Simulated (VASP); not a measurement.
# HfH3 (I4/mmm) in VASP: further runs

Runs on HfH3. Level: LDA. Tasks: single point, relaxation of cell and atoms.

All numbers are computed with VASP 6.6.1; they aren't measurements. Logs are shortened: lines on timing, memory, paths and dates and some standing lists are left out, and cuts for length are marked.

### 1 The cell of the first run

Symmetry: I4/mmm, No. 139, tetragonal system. The conventional cell has a = 3.029 Å, b = 3.029 Å, c = 5.819 Å, α = 90.00°, β = 90.00°, γ = 90.00°. Within 3.1 Å of Hf (site symmetry 4/mmm) lie 14 H at 2.10 to 2.91 Å and 4 Hf at 3.03 Å. H (site symmetry -4m2) has 4 Hf at 2.10 Å and 14 H at 2.10 to 3.03 Å within 3.1 Å. Within 3.1 Å of H (site symmetry 4/mmm) lie 12 H at 2.10 to 3.03 Å and 6 Hf at 2.14 to 2.91 Å.

### 2 Single point, LDA

INCAR reads:

```
  ALGO = Normal
  EDIFF = 1E-6
  ENCUT = 500
  GGA = CA
  GGA_COMPAT = F
  ISIF = 2
  ISMEAR = -1
  LASPH = T
  LCHARG = F
  LREAL = F
  LWAVE = F
  NBANDS = 14
  NELM = 120
  PREC = Accurate
  SIGMA = 0.1
```

KPOINTS reads:

```
k-points
0
Gamma
  11 11 11
```

POSCAR reads:

```
HfH3
1.0
    3.6122341148     -0.0580548875      0.0000000552
    1.1291527897      3.4317079782      0.0000000552
   -2.3706934854     -1.6868265689      2.1415027890
Hf H
1 3
Direct
    0.0000000000      0.0000000000      0.0000000000
    0.7500000000      0.2500000000      0.5000000000
    0.2500000000      0.7500000000      0.5000000000
    0.5000000000      0.5000000000      0.0000000000
```

Potentials or basis: VASP PAW LDA potentials, release 64 (Hf_pv, H).

Launch:

```sh
$ cat potpaw_LDA.64/Hf_pv/POTCAR potpaw_LDA.64/H/POTCAR > POTCAR
$ mpirun -np 1 vasp_std > vasp.out
```

OUTCAR:

```text
EDIFF = 1E-6
   ENCUT = 500
   GGA = CA
   ISIF = 2
   ISMEAR = -1
   LASPH = T
   LREAL = F
   NELM = 120
   PREC = Accurate

 ion  position               nearest neighbor table
   1  0.000  0.000  0.000-   2 2.10   3 2.10   2 2.10   3 2.10   3 2.10   2 2.10   2 2.10   3 2.10
                             4 2.14   4 2.14   4 2.14   4 2.14
   2  0.750  0.250  0.500-   1 2.10   1 2.10   1 2.10   1 2.10
   3  0.250  0.750  0.500-   1 2.10   1 2.10   1 2.10   1 2.10
   4  0.500  0.500  0.000-   1 2.14   1 2.14   1 2.14   1 2.14

  LATTYP: Found a body centered tetragonal cell.
 ALAT       =     3.0285423661
 C/A-ratio  =     1.9214295993

  Lattice vectors:

 A1 = (   3.6122341148,  -0.0580548875,   0.0000000552)
 A2 = (   1.1291527897,   3.4317079782,   0.0000000552)
 A3 = (  -2.3706934854,  -1.6868265689,   2.1415027890)

Analysis of symmetry for initial positions (statically):
=====================================================================
 Subroutine PRICEL returns:
 Original cell was already a primitive cell.

 Routine SETGRP: Setting up the symmetry group for a
 body centered tetragonal supercell.

 Subroutine GETGRP returns: Found 16 space group operations
 (whereof 16 operations were pure point group operations)
 out of a pool of 16 trial point group operations.

The static configuration has the point symmetry D_4h.

Analysis of symmetry for dynamics (positions and initial velocities):
=====================================================================
 Subroutine PRICEL returns:
 Original cell was already a primitive cell.

 Routine SETGRP: Setting up the symmetry group for a
 body centered tetragonal supercell.

 Subroutine GETGRP returns: Found 16 space group operations
 (whereof 16 operations were pure point group operations)
 out of a pool of 16 trial point group operations.

The dynamic configuration has the point symmetry D_4h.

 Subroutine INISYM returns: Found 16 space group operations
 (whereof 16 operations are pure point group operations),
 and found     1 'primitive' translations

----------------------------------------------------------------------------------------

                                     Primitive cell

  volume of cell :      26.6867

  direct lattice vectors                    reciprocal lattice vectors
     3.612234115 -0.058054887  0.000000055     0.275380721 -0.090609960  0.233480898
     1.129152790  3.431707978  0.000000055     0.004658667  0.289867217  0.233480898
    -2.370693485 -1.686826569  2.141502789    -0.000000007 -0.000000005  0.466961789

  length of vectors
     3.612700606  3.612700606  3.612700606     0.372233846  0.372233846  0.466961789

  position of ions in fractional coordinates (direct lattice)
     0.000000000  0.000000000  0.000000000
     0.750000000  0.250000000  0.500000000
     0.250000000  0.750000000  0.500000000
     0.500000000  0.500000000  0.000000000

  ion indices of the primitive-cell ions
   primitive index   ion index
                 1           1
                 2           2
                 3           3
                 4           4

----------------------------------------------------------------------------------------

 KPOINTS: k-points

Automatic generation of k-mesh.
 Grid dimensions read from file:
 generate k-points for:   11   11   11

 Generating k-lattice:

  Cartesian coordinates                     Fractional coordinates (reciprocal lattice)
     0.025034611 -0.008237269  0.021225536     0.090909091 -0.000000000  0.000000000
     0.000423515  0.026351565  0.021225536     0.000000000  0.090909091  0.000000000
    -0.000000001 -0.000000000  0.042451072     0.000000000  0.000000000  0.090909091

  Length of vectors
     0.033839441  0.033839441  0.042451072

  Shift w.r.t. Gamma in fractional coordinates (k-lattice)
     0.000000000  0.000000000  0.000000000

 Subroutine IBZKPT returns following result:
 ===========================================

 Found    126 irreducible k-points:

 Following reciprocal coordinates:
            Coordinates               Weight
  0.000000  0.000000  0.000000      1.000000
  0.090909  0.000000  0.000000      8.000000
  0.181818  0.000000  0.000000      8.000000
  0.272727  0.000000  0.000000      8.000000
  0.363636  0.000000 -0.000000      8.000000
  0.454545  0.000000 -0.000000      8.000000
[... 16 lines left out ...]
 -0.272727  0.181818  0.000000     16.000000
 -0.181818  0.181818 -0.000000      4.000000
 [... further k-points ...]
   k-points           NKPTS =    126   k-points in BZ     NKDIM =    126   number of bands    NBANDS=     14
   number of dos      NEDOS =    301   number of ions     NIONS =      4
   total plane-waves  NPLWV =  21952
   dimension x,y,z NGX =    28 NGY =   28 NGZ =   28
   dimension x,y,z NGXF=    56 NGYF=   56 NGZF=   56
   ions per type =               1   3
   NGX,Y,Z   is equivalent  to a cutoff of  12.88, 12.88, 12.88 a.u.
   NGXF,Y,Z  is equivalent  to a cutoff of  25.77, 25.77, 25.77 a.u.
 SYSTEM =  unknown system
   PREC   = accura    normal or accurate (medium, high low for compatibility)
   ISTART =      0    job   : 0-new  1-cont  2-samecut
   ICHARG =      2    charge: 1-file 2-atom 10-const
   ISPIN  =      1    spin polarized calculation?
   LNONCOLLINEAR =      F non collinear calculations
   LSORBIT =      F    spin-orbit coupling
   LASPH  =      T    aspherical Exc in radial PAW
   ENCUT  =  500.0 eV  36.75 Ry    6.06 a.u.   6.59  6.59  6.59*2*pi/ulx,y,z
   NELM   =    120;   NELMIN=  2; NELMDL= -5     # of ELM steps
   EDIFF  = 0.1E-05   stopping-criterion for ELM
   LREAL  =      F    real-space projection
   EDIFFG = 0.1E-04   stopping-criterion for IOM
   NSW    =      0    number of steps for IOM
   IBRION =     -1    ionic relax: 0-MD 1-quasi-New 2-CG
   NFREE  =      0    steps in history (QN), initial steepest desc. (CG)
   ISIF   =      2    stress and relaxation
   ISYM   =      2    0-nonsym 1-usesym 2-fastsym
   POTIM  = 0.5000    time-step for ionic-motion
   TEBEG  =    0.0;   TEEND  =   0.0 temperature during run
   PSTRESS=    0.0 pullay stress
   NELECT =      13.0000    total number of electrons
   NUPDOWN=      -1.0000    fix difference up-down
   EMIN   =  10.00;   EMAX   =-10.00  energy-range for DOS
   EFERMI =   0.00;   METHOD = LEGACY
   ISMEAR =    -1;   SIGMA  =   0.10  broadening in eV -4-tet -1-fermi 0-gaus
   EFERMI_NEDOS =   21; number of points for ismear=-14 and -15
   IALGO  =     38    algorithm
   IMIX   =      4    mixing-type and parameters
     AMIX     =   0.40;   BMIX     =  1.00
     AMIX_MAG =   1.60;   BMIX_MAG =  1.00
  volume/ion in A,a.u.               =       6.67        45.02
  Fermi-wavevector in a.u.,A,eV,Ry     =   1.288123  2.434200 22.575628  1.659262
  Thomas-Fermi vector in A             =   2.420096
   LORBIT       =      0    0 simple, 1 ext, 2 COOP (PROOUT), +10 PAW based schemes
   GGA     = CA    functional components
   LHFCALC =     F    Hartree Fock is set to
   AEXX    =    0.0000 exact exchange contribution
   IVDW    =     0    specifies the selected vdW correction
   LEPSILON=     F    determine dielectric tensor
   LRPA    =     F    only Hartree local field effects (RPA)
 non-spin polarized calculation
  energy-cutoff  :      500.00
  volume of cell :       26.69
 maximum number of plane-waves:       695
   NGX = 13   NGY = 13   NGZ = 13

 number of electron      12.9999999 magnetization

 Free energy of the ion-electron system (eV)
  ---------------------------------------------------
  ext. energy  EPLUGINS =         0.00000000
  ---------------------------------------------------
  free energy    TOTEN  =       -22.56047380 eV

  energy without entropy =      -22.52798181  energy(sigma->0) =      -22.54422781

 E-fermi :   6.2282     XC(G=0): -12.0161

 val. band max:        6.2271130509   @ k =  -0.0909  -0.4545   0.0909
 cond. band min:       6.2478123380   @ k =   0.2727   0.1818   0.0909
 fundamental gap:      0.0206992870
 Fermi energy:         6.2281956077

 k-point     1 :       0.0000    0.0000    0.0000
  band No.  band energies     occupation
      1     -25.2285      2.00000
      2     -24.8431      2.00000
      3     -24.8431      2.00000
      4      -6.5892      2.00000
      5       2.6416      2.00000
      6       4.0888      2.00000
      7       5.4043      1.99947
      8       6.7164      0.01504
      9       6.7164      0.01504
     10      10.2987      0.00000
     11      12.6598      0.00000
     12      13.2945      0.00000
     13      17.3643      0.00000
     14      18.7546      0.00000

 k-point     2 :       0.0909    0.0000    0.0000
  band No.  band energies     occupation
      1     -25.2367      2.00000
      2     -24.9089      2.00000
      3     -24.8400      2.00000
      4      -6.3489      2.00000
      5       2.6837      2.00000
      6       3.6641      2.00000
      7       4.7974      2.00000
      8       6.8377      0.00450
      9       7.9304      0.00000
     10       9.9144      0.00000
     11      11.9891      0.00000
     12      13.9035      0.00000
     13      17.3614      0.00000
     14      19.1018      0.00000
[... 343 lines left out ...]
      1     -25.2886      2.00000
      2     -25.2247      2.00000
      3     -25.0296      2.00000
      4      -4.3695      2.00000
      5       0.8428      2.00000
      6       3.1698      2.00000
      7       5.5415      1.99792
      8       6.4502      0.19601
      9       6.9211      0.00196
     10      12.0198      0.00000
     11      12.7166      0.00000
     12      15.6381      0.00000
     13      17.3416      0.00000
     14      17.9245      0.00000

 k-point    24 :      -0.1818    0.1818   -0.0000
  band No.  band energies     occupation
      1     -25.2274      2.00000
      2     -25.0950      2.00000
      3     -25.0204      2.00000
      4      -5.1737      2.00000
      5       1.7534      2.00000
      6       3.3919      2.00000
      7       5.2834      1.99984
      8       6.1089      1.53460
      9       6.9756      0.00113
     10      11.5127      0.00000
     11      12.1628      0.00000
     12      16.3451      0.00000
     13      17.3541      0.00000
     14      17.6878      0.00000

 [... further k-points ...]

------------------------ aborting loop because EDIFF is reached ----------------------------------------

  FORCE on cell =-STRESS in cart. coord.  units (eV):
  Direction    XX          YY          ZZ          XY          YZ          ZX
  --------------------------------------------------------------------------------------
  -------------------------------------------------------------------------------------
  Total       -0.0933824     -0.0866501     -0.0797465     -0.0097024     -0.0000000     -0.0000000
  in kB       -5.6063517     -5.2021659     -4.7876991     -0.5824983     -0.0000000     -0.0000000
  external PRESSURE =      -5.1987389 kB  Pullay stress =       0.0000000 kB

 VOLUME and BASIS-vectors are now :
 -----------------------------------------------------------------------------
  energy-cutoff  :      500.00
  volume of cell :       26.69
      direct lattice vectors                 reciprocal lattice vectors
     3.612234115 -0.058054887  0.000000055     0.275380721 -0.090609960  0.233480898
     1.129152790  3.431707978  0.000000055     0.004658667  0.289867217  0.233480898
    -2.370693485 -1.686826569  2.141502789    -0.000000007 -0.000000005  0.466961789

 POSITION                                       TOTAL-FORCE (eV/Angst)
 -----------------------------------------------------------------------------------
      0.00000      0.00000      0.00000        -0.000000      0.000000      0.000000
      1.80612     -0.02903      1.07075        -0.000000     -0.000000      0.000000
      0.56458      1.71585      1.07075         0.000000      0.000000     -0.000000
      2.37069      1.68683      0.00000        -0.000000      0.000000      0.000000
 -----------------------------------------------------------------------------------
    total drift:                               -0.000000      0.000000     -0.000000

  FREE ENERGIE OF THE ION-ELECTRON SYSTEM (eV)
  ---------------------------------------------------
  free  energy   TOTEN  =       -22.5604738004 eV

  energy  without entropy=      -22.5279818111  energy(sigma->0) =      -22.54422781
```

Wall time 47 s (1 thread of Intel Xeon 8481C, shared host); peak memory 0.17 GiB.

Results:

- Free energy: -22.5605 eV
- Pressure: -0.5 GPa
- Band gap on the k mesh: zero (an odd number of electrons rules out a gap without spin polarisation)

Caveat: spin-orbit coupling is left out, which moves the levels of the heavy elements; an odd number of electrons without spin polarisation forces a metal; a magnetic or distorted state may lie lower.

### 3 Relaxation of cell and atoms, LDA

This run uses another cell than the first one, of 7.07 Å³/atom.

INCAR reads:

```
SYSTEM = HfH3
ALGO = Normal
EDIFF = 1E-7
EDIFFG = -0.02
ENCUT = 500
GGA_COMPAT = .False.
IBRION = 2
ISIF = 3
ISMEAR = -1
LASPH = .True.
LCHARG = .False.
LREAL = .False.
LWAVE = .False.
NELM = 120
NELMIN = 4
NSW = 80
PREC = Accurate
SIGMA = 0.1
```

KPOINTS reads:

```
k-points
0
Gamma
  11 11 11
  0 0 0
```

POSCAR reads:

```
HfH3
1.0
    3.7236849666      0.0000000469      0.0000000575
    1.2205313407      3.5179728505      0.0000000575
   -2.4721081870     -1.7589864724      2.1588138948
Hf H
1 3
Direct
    0.0000000000      0.0000000000      0.0000000000
    0.7500000000      0.2500000000      0.5000000000
    0.2500000000      0.7500000000      0.5000000000
    0.5000000000      0.5000000000      0.0000000000
```

Potentials or basis: VASP PAW LDA potentials, release 64 (Hf_pv, H).

Launch:

```sh
$ cat potpaw_LDA.64/Hf_pv/POTCAR potpaw_LDA.64/H/POTCAR > POTCAR
$ mpirun -np 1 vasp_std > vasp.out
```

Run time: 2.2 min. Hardware: 1 thread of Intel Xeon 8481C, shared host; peak memory 0.18 GiB.

Results (log left out):

* Free energy: -22.5630 eV
* Relaxed volume: 6.65 Å³/atom
* Relaxed cell: a = 3.608 Å, b = 3.608 Å, c = 3.608 Å, α = 130.41°, β = 130.41°, γ = 72.75°
* Space group after relaxing (to 0.1 Å): I4/mmm (No. 139)
* Energy gained by relaxing: 12.7 meV/atom
* Ionic steps: 5
* Pressure after relaxing: 0.1 GPa
* Band gap on the k mesh: zero (an odd number of electrons rules out a gap without spin polarisation)

The path:
```
step  energy change (eV)  largest force (eV/Å)  pressure (GPa)  volume (Å³)
   1              0.0000                0.0000           -7.88        28.28
   2             -0.0429                0.0000           -0.80        26.88
   3             -0.0438                0.0000            0.45        26.66
   4             -0.0484                0.0000            0.27        26.64
   5             -0.0508                0.0000            0.05        26.60
```

Final structure:
```
Hf H
1.0
     3.60735   -0.05928    0.00000
     1.12639    3.42750    0.00000
    -2.36687   -1.68411    2.13967
Hf H
1 3
Direct
  0.00000 0.00000 0.00000
  0.75000 0.25000 0.50000
  0.25000 0.75000 0.50000
  0.50000 0.50000 0.00000
```

Levels at points of the mesh, in eV from the Fermi level:
| k point | band 4 | band 5 | band 6 | band 7 | band 8 | band 9 |
| --- | --- | --- | --- | --- | --- | --- |
| (0.00, 0.00, 0.00) | -12.84 | -3.59 | -2.15 | -0.83 | 0.48 | 0.48 |

Caveat: spin-orbit coupling is left out, which moves the levels of the heavy elements; an odd number of electrons without spin polarisation forces a metal; a magnetic or distorted state may lie lower.

The gap in the log of VASP goes by the Fermi energy; the results here count the filled bands.